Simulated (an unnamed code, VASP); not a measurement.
KTe6Br: VASP beside the unnamed code

```
K Te Br
1.0
     6.64231    0.00000    0.00000
    -3.32115    5.75241    0.00000
     0.00000    0.00000    6.50467
K Te Br
1 6 1
Cartesian
  0.0000 0.0000 3.2523
  3.3212 0.0000 4.7001
  -1.6606 2.8762 4.7001
  1.6606 2.8762 4.7001
  -1.6606 2.8762 1.8046
  3.3212 0.0000 1.8046
  1.6606 2.8762 1.8046
  0.0000 0.0000 0.0000
```

Alike in both runs: functional PBE; k mesh 3 × 3 × 2; occupations gaussian, width 0.1 eV; no spin polarisation.

The unnamed code relaxed the structure, and its values are those at the end. VASP's run is a single point on that final structure, the one shown.

```csv
,VASP,unnamed code
version,VASP 6.6.1,unnamed code
potentials or method,"VASP PAW PBE potentials, release 64 (K_sv, Te, Br)","scalar-relativistic, plane waves, PAW"
plane-wave cutoff (eV),520,420
valence electrons in the cell,52,112
```

|  | VASP | unnamed code | unnamed code less VASP |
| --- | --- | --- | --- |
| gap on the k mesh at the Fermi level (eV) | none | none | - |
| pressure (GPa) | 0.0 | 0.0 | +0.01 |
| rms of the force components (eV/Å) | 0.013 | 0.017 | +0.0039 |

A gap of «none» marks a metal or a gap that the smearing closes. The functional is the same, so the differences come from potentials, cutoffs and numerics. VASP's potentials hold 52 valence electrons a cell and the unnamed code's 112, so a difference there can come from the potentials and not from the codes.

The k mesh is coarse, so the values compare programs but aren't converged. Neither program's run includes spin-orbit coupling.

Time and hardware:

|  | VASP | unnamed code |
| --- | --- | --- |
| wall time | not given | 234 s |
| run on | 1 core | 1 thread |
| processor | virtual AMD Turin | Arm Neoverse N1 |
| launch command | `mpirun -np 1 vasp_std > vasp.out` | `dft run input.yaml --threads 1 --pin off --max-ram 2560MiB --backend cpu --events-out ev --progress --plain --runs-dir out` |

Each run was timed once on a shared host, so it is rough. The unnamed code's time covers its whole relaxation, of 15 steps. The unnamed code was a development build. These times show the scale of the cost.
